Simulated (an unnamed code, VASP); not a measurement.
## Ca3MgN2: VASP beside the unnamed code

File INCAR:

```
SYSTEM = Ca3MgN2
PREC = Accurate
ENCUT = 840
EDIFF = 1E-7
ISMEAR = 0
SIGMA = 0.1
LREAL = .FALSE.
LASPH = .TRUE.
NELM = 120
ALGO = Normal
ISIF = 3
LWAVE = .FALSE.
LCHARG = .FALSE.
GGA = PE
IBRION = 2
NSW = 90
EDIFFG = -0.04
GGA_COMPAT = .FALSE.
NELMIN = 4
```

Contents of KPOINTS:

```
regular mesh
0
G
  6 6 6
  0 0 0
```

The input POSCAR:

```
Ca3MgN2
1.0
    2.7423375300      1.5832893100      3.2952716200
   -2.7423375300      1.5832893100      3.2952716200
    0.0000000000     -3.1665786200      3.2952716200
Ca Mg N
3 1 2
Direct
    0.1612730000      0.8387270000      0.5000000000
    0.5000000000      0.1612730000      0.8387270000
    0.8387270000      0.5000000000      0.1612730000
    0.0000000000      0.0000000000      0.0000000000
    0.3349770000      0.3349770000      0.3349770000
    0.6650230000      0.6650230000      0.6650230000
```

Input for the unnamed code:

```yaml
crystal:
  lattice:
    - [2.74233753, 1.58328931, 3.29527162]
    - [-2.74233753, 1.58328931, 3.29527162]
    - [0.0, -3.16657862, 3.29527162]
  atoms:
    - { symbol: Ca, position: [0.161273, 0.838727, 0.5] }
    - { symbol: Ca, position: [0.5, 0.161273, 0.838727] }
    - { symbol: Ca, position: [0.838727, 0.5, 0.161273] }
    - { symbol: Mg, position: [0.0, 0.0, 0.0] }
    - { symbol: "N", position: [0.334977, 0.334977, 0.334977] }
    - { symbol: "N", position: [0.665023, 0.665023, 0.665023] }
basis:
  ecutwfc: 420
kpoints:
  mp_grid: { grid: [6, 6, 6] }
hamiltonian:
  xc: pbe
scf:
  occupations: { method: gaussian, width: 0.1 }
  lower_state_search: "off"
output:
  forces: true
  stress: true
  eigenvalues: true
relax:
  adjacent_minimum: "off"
  f_tol: 0.04
  max_steps: 70
  cell: { stress_tol: 0.4 }
```

Alike in both runs: task relaxation of cell and atoms; functional PBE; k mesh 6 × 6 × 6; occupations gaussian, width 0.1 eV; no spin polarisation.

|  | VASP | unnamed code |
| --- | --- | --- |
| version | VASP 6.6.1 | unnamed code |
| potentials or method | VASP PAW PBE potentials, release 64 (Ca_sv, Mg_sv, N) | scalar-relativistic, plane waves, PAW |
| plane-wave cutoff (eV) | 840 | 420 |
| valence electrons in the cell | 50 | 50 |

```csv
,VASP,unnamed code,unnamed code less VASP
"gap on the k mesh at the Fermi level, each at its own relaxed structure (eV)",0.05,0.06,+0.014
relaxed volume (Å³/atom),19.72,19.74,+0.027
relaxed length of the cell vector where the two differ most in proportion (Å),4.914,4.917,+0.0025
```

Noted on VASP's run: the volume moved by over 15 %.

Cost of the runs:

|  | VASP | unnamed code |
| --- | --- | --- |
| wall time | not given | 109 s |
| run on | 1 core | 1 thread |
| processor | AMD EPYC 9R45 (Zen 5) | Arm Neoverse V2 |
| launch command | `mpirun -np 1 vasp_std > vasp.out` | `dft run input.yaml --threads 1 --pin off --max-ram 2560MiB --backend cpu --events-out ev --progress --plain --runs-dir out` |

Each run was timed once on a shared host, so it is rough. The unnamed code's time covers its whole relaxation, of 11 steps. The unnamed code was a development build. These times show the scale of the cost.
